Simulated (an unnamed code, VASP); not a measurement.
One calculation of SiC, two programs

File INCAR:

```
SYSTEM = SiC
ALGO = Normal
DIPOL = 0.5 0.5 0.608
EDIFF = 1E-6
ENCUT = 520
GGA_COMPAT = .False.
IDIPOL = 3
ISIF = 2
ISMEAR = 0
LASPH = .True.
LCHARG = .False.
LDIPOL = .True.
LREAL = .False.
LWAVE = .False.
NBANDS = 11
NELM = 120
NELMDL = -8
PREC = Accurate
SIGMA = 0.04
```

KPOINTS

```
k-points
0
Gamma
  12 12 1
  0 0 0
```

File POSCAR:

```
SiC
1.0
    3.1101525328      0.0000000000      0.0000000000
   -1.5550762664      2.6934711031      0.0000000000
    0.0000000000      0.0000000000     18.0000000000
Si C
1 1
Direct
    0.0000000000      0.0000000000      0.6074550791
    0.6666666667      0.3333333333      0.6077715652
```

Input for the unnamed code:

```yaml
crystal:
  lattice:
    - [3.1101525328, 0.0, 0.0]
    - [-1.5550762664, 2.6934711031, 0.0]
    - [0.0, 0.0, 18.0]
  atoms:
    - { symbol: Si, position: [0.0, 0.0, 0.6074550791] }
    - { symbol: C, position: [0.6666666667, 0.3333333333, 0.6077715652] }
basis:
  ecutwfc: 420
kpoints:
  mp_grid: { grid: [12, 12, 1] }
hamiltonian:
  xc: lda
  pseudopotentials: { kind: paw, paw: { folder: soft_1 } }
scf:
  occupations: { method: gaussian, width: 0.04 }
  n_extra_bands: 6
  max_iter: 160
output:
  forces: true
  eigenvalues: true
  write_density: true
  write_potential: true
  elf: true
  volumetric_format: npy
efield:
  axis: 3
  dipole_correction: true
```

Alike in both runs: task single point; functional LDA; k mesh 12 × 12 × 1; occupations gaussian, width 0.04 eV; no spin polarisation.

|  | VASP | unnamed code |
| --- | --- | --- |
| version | VASP 6.6.1 | unnamed code |
| potentials or method | VASP PAW LDA potentials, release 64 (Si, C), cutoff 520 eV | scalar-relativistic, plane waves, PAW |
| valence electrons in the cell | 8 | 8 |

VASP gave:

- gap on the k mesh at the Fermi level (eV): 2.44
- least direct gap on the mesh (eV): 2.45
- rms of the force components (eV/Å): 0.021

Question: Estimate the unnamed code's values.

Answer: gap on the k mesh at the Fermi level (eV): 2.45; least direct gap on the mesh (eV): 2.46; rms of the force components (eV/Å): 0.021.

LDA's correlation is that of Perdew and Zunger in VASP and of Perdew and Wang (1992) in the unnamed code. Atom by atom the forces differ by 0.000 eV/Å (rms over components). The unnamed code's warnings: xc potential rough in thin density.

Run times:

|  | unnamed code | VASP |
| --- | --- | --- |
| wall time | 1.4 s | not given |
| run on | 2 threads | 1 core |
| processor | Intel Xeon 6975P-C (Granite Rapids) | Intel Xeon 6975P-C (Granite Rapids) |
| launch command | `dft run input.yaml --threads 2 --pin off --max-ram 5120MiB --backend cpu --events-out ev --progress --plain --runs-dir out` | `mpirun -np 1 vasp_std > vasp.out` |

Each time is that of a single run on a shared host, so it is rough. A run may also have computed things that aren't shown. The unnamed code was a development build.
